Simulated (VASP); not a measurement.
**Cd3Se2: single point with PBE**

The system is Cd3Se2.

```
CELL_PARAMETERS angstrom
4.11128 0.00000 0.00000
-2.05564 3.56047 0.00000
0.00000 0.00000 9.25676
ATOMIC_POSITIONS crystal
Cd 0.00000 0.00000 0.35348
Cd 0.00000 0.00000 0.64652
Cd 0.00000 0.00000 0.00000
Se 0.66667 0.33333 0.82120
Se 0.33333 0.66667 0.17880
```

| Item | Value |
| --- | --- |
| Program | VASP 6.6.1 |
| Task | single point |
| Functional | PBE |
| Potentials or basis | VASP PAW PBE potentials, release 64 (Cd, Se) |
| Cutoff | 500 eV |
| k mesh | 5 × 5 × 2 |
| Occupations | gaussian, width 0.2 eV |
| Spin | no spin polarisation |

```yaml
Pressure: 0.2 GPa
Largest_force: 0.017 eV/Å
Band_gap_on_the_k_mesh: zero (bands 24 and 25 overlap by 0.04 eV)
```

Forces in eV/Å, atoms in the order of the input:
```
Cd   0.000  0.000  0.017
Cd   0.000  0.000 -0.017
Cd   0.000  0.000  0.000
Se   0.000  0.000  0.001
Se   0.000  0.000 -0.001
```

Stress tensor (GPa, compression positive):
```
0.13 0.00 0.00
0.00 0.13 0.00
0.00 0.00 0.27
```

Levels at points of the mesh, in eV from the Fermi level:
| k point | band 20 | band 21 | band 22 | band 23 | band 24 | band 25 | band 26 | band 27 | band 28 | band 29 |
| --- | --- | --- | --- | --- | --- | --- | --- | --- | --- | --- |
| (0.00, 0.00, 0.00) | -2.40 | -0.92 | -0.92 | -0.59 | -0.59 | 1.58 | 1.67 | 4.82 | 5.56 | 5.56 |
| (0.00, 0.00, 0.50) | -0.88 | -0.88 | -0.62 | -0.62 | -0.38 | -0.21 | 2.25 | 5.02 | 5.81 | 5.81 |

Run time: 32 s on 1 thread of Intel Xeon 8481C, with other jobs on the host, peak memory 0.24 GiB.

Caveat: semilocal functionals underestimate gaps, and a narrow one can read as zero.
